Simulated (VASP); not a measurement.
A run of VASP 6.6.1:

INCAR

```
  PREC = Accurate
  ENCUT = 520
  EDIFF = 1E-6
  ISMEAR = 0
  SIGMA = 0.1
  LREAL = F
  LASPH = T
  NELM = 100
  ALGO = Normal
  ISIF = 2
  LWAVE = F
  LCHARG = F
  GGA = PE
  NBANDS = 41
```

KPOINTS

```
regular mesh
0
Gamma
  4 4 4
```

Contents of POSCAR:

```
Mg3Cd2S5
1.0
    0.0034159112     -4.1046051086     -0.0006891032
    4.1031845242     -0.0034959891     -0.0004467879
   -2.0548928608      2.0565634014     14.3939854831
Mg Cd S
3 2 5
Direct
    0.7008537965      0.7019108429      0.4034204820
    0.2987982342      0.2990964774      0.5966057138
    0.4994050356      0.4997599933     -0.0000521643
    0.9020001153      0.8982819005      0.7982399357
    0.0994102927      0.1006036058      0.2016888197
    0.3480161571      0.8467204163      0.6920268681
    0.9518989046      0.4516468950      0.9045387389
    0.5462948519      0.0476486449      0.0954316115
    0.1530234970      0.6539907737      0.3080334134
    0.7502991150      0.2503404503      0.5000665814
```

Potentials or basis: VASP PAW PBE potentials, release 64 (Mg, Cd, S).

The run is started by

```console
$ cat potpaw_PBE.64/Mg/POTCAR potpaw_PBE.64/Cd/POTCAR potpaw_PBE.64/S/POTCAR > POTCAR
$ mpirun -np 1 vasp_std > vasp.out
```

Hardware: 1 thread of Intel Xeon 8481C (shared host).

Q: How long does it take, and how much memory?

A: Run time: 6.3 min on 1 thread of Intel Xeon 8481C (shared host), peak memory 0.51 GiB. Counts: scf iterations 14, k points 36.
